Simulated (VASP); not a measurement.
Cu, 1 atom in the cell. It takes space group I4/mmm (No. 139, tetragonal). The conventional cell has a = 2.886 Å, b = 2.886 Å, c = 2.752 Å, α = 90.00°, β = 90.00°, γ = 90.00°. Within 3.2 Å of Cu (site symmetry 4/mmm) lie 14 Cu at 2.46 to 2.89 Å. 

```yaml
Program: VASP 6.6.1
Task: single point
Functional: r2SCAN
Potentials_or_basis: VASP PAW PBE potentials, release 64 (Cu)
Cutoff: 520 eV
k_mesh: 20 × 20 × 20
Occupations: methfessel-paxton, width 0.05 eV
Spin: no spin polarisation
Dipole_correction: no
Further_INCAR_settings: ALGO = Normal; EDIFF = 1e-07; NBANDS = 12
```

Potentials or basis: VASP PAW PBE potentials, release 64 (Cu).

Launch:

```console
$ cat potpaw_PBE.64/Cu/POTCAR > POTCAR
$ cp INCAR.step1 INCAR
$ mpirun -np 1 vasp_std > vasp.out
$ cp INCAR.step2 INCAR
$ mpirun -np 1 vasp_std > vasp.out
```

Hardware: 1 thread of Intel(R) Xeon(R) Platinum 8259CL CPU @ 2.50GHz (Skylake/Cascade Lake) (shared host).

Problem. How long does it take, and how much memory?

Solution. Run time: 4.7 min on 1 thread of Intel(R) Xeon(R) Platinum 8259CL CPU @ 2.50GHz (Skylake/Cascade Lake) (shared host), peak memory 0.19 GiB. Counts: k points 641.
